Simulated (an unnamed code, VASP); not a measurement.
# TaN in VASP and in the unnamed code

The input INCAR:

```
SYSTEM = TaN
ALGO = Normal ; EDIFF = 1E-6
ENCUT = 520 ; GGA = PS
ISIF = 2 ; ISMEAR = 0
LASPH = .True. ; LCHARG = .False.
LREAL = .False. ; LWAVE = .False.
NBANDS = 24 ; NELM = 60
PREC = Accurate ; SIGMA = 0.15
```

File KPOINTS:

```
k-points
0
Gamma
  15 15 8
  0 0 0
```

POSCAR

```
TaN
1.0
    2.7736134188      0.0000000000      0.0000000000
   -1.3868067094      2.4020196810      0.0000000000
    0.0000000000      0.0000000000      5.8600190937
Ta N
2 2
Direct
   -0.0491488825      0.0000000000      0.0000000000
    0.0491488825      0.0000000000      0.5000000000
    0.3333333333      0.6666666667      0.2500000000
    0.6666666667      0.3333333333      0.7500000000
```

Input for the unnamed code:

```yaml
crystal:
  lattice:
    - [2.7736134188, 0.0, 0.0]
    - [-1.3868067094, 2.402019681, 0.0]
    - [0.0, 0.0, 5.8600190937]
  atoms:
    - { symbol: Ta, position: [-0.0491488825, 0.0, 0.0] }
    - { symbol: Ta, position: [0.0491488825, 0.0, 0.5] }
    - { symbol: "N", position: [0.3333333333, 0.6666666667, 0.25] }
    - { symbol: "N", position: [0.6666666667, 0.3333333333, 0.75] }
basis:
  ecutwfc: 520.0
kpoints:
  mp_grid: { grid: [15, 15, 8] }
hamiltonian:
  xc: pbesol
  pseudopotentials: { kind: paw, paw: { folder: soft_1 } }
scf:
  occupations: { method: gaussian, width: 0.15 }
output:
  forces: true
  stress: true
  eigenvalues: true
```

Change from the starting cell: mode 4 frozen in at -0.142 Å, equal normal strain along x and y -0.0400.

Alike in both runs: task single point; functional PBEsol; k mesh 15 × 15 × 8; occupations gaussian, width 0.15 eV; no spin polarisation.

|  | VASP | unnamed code |
| --- | --- | --- |
| version | VASP 6.6.1 | unnamed code |
| potentials or method | VASP PAW PBE potentials, release 64 (Ta_pv, N) | scalar-relativistic, plane waves, PAW |
| plane-wave cutoff (eV) | 520 | 520 |
| valence electrons in the cell | 32 | 36 |

```tsv
	VASP	unnamed code	unnamed code less VASP
gap on the k mesh at the Fermi level (eV)	none	none	-
pressure (GPa)	38.2	36.6	-1.59
traceless stress, the component that is largest in VASP (GPa)	-13.97	-14.10	-0.135
rms of the force components (eV/Å)	0.991	0.983	-0.0077
```

VASP's potentials were made for PBE, not for PBEsol, and the unnamed code warns of the same on its side. Atom by atom the forces differ by 0.008 eV/Å (rms over components). A gap of «none» marks a metal or a gap that the smearing closes. Both programs put the cell under a high pressure, so it lies far from rest at this level. With one functional, cell and mesh, what is left measures potentials, basis and numerics. VASP's potentials hold 32 valence electrons a cell and the unnamed code's 36, so a difference there can come from the potentials and not from the codes.

Spin-orbit coupling is off throughout.

Cost of the runs:

|  | VASP | unnamed code |
| --- | --- | --- |
| wall time | not given | 30 s |
| run on | 1 core | 2 threads |
| processor | Intel Xeon Platinum 8488C (Sapphire Rapids) | Arm Neoverse N1 |
| launch command | `mpirun -np 1 vasp_std > vasp.out` | `dft run input.yaml --threads 2 --pin off --max-ram 4096MiB --backend cpu --events-out ev --progress --plain --runs-dir out` |

Each run was timed once on a shared host, so it is rough. A time includes anything else that the run computed. The unnamed code was a development build.
